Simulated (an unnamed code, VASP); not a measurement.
**One calculation of PmTe, two programs**

```
Pm Te
1.0
    11.00000    0.00000    0.00000
     0.00000   11.00000    0.00000
     0.00000    0.00000   11.00000
Pm Te
1 1
Cartesian
  5.5000 5.5000 4.1000
  5.5000 5.5000 6.9000
```

Alike in both runs: task single point; functional PBE; k mesh 1 × 1 × 1; collinear spin.

|  | VASP | unnamed code |
| --- | --- | --- |
| version | VASP 6.6.1 | unnamed-code development build |
| potentials or method | VASP PAW PBE potentials, release 64 (Pm, Te), cutoff 520 eV | scalar-relativistic |
| occupations | fermi-dirac, width 0.1 eV | fermi-dirac |

The unnamed code gave:

- net moment per atom (μB): 2.50
- size of the moment on the site where the two differ most (μB): 0.09

Question: Which values does VASP return?

Answer: net moment per atom (μB): 2.50; size of the moment on the site where the two differ most (μB): 0.10.

Site moments also hang on the region over which each program counts them.

Spin-orbit coupling is off throughout. Noted on VASP's run: the magnetic or orbital state may not be the lowest.
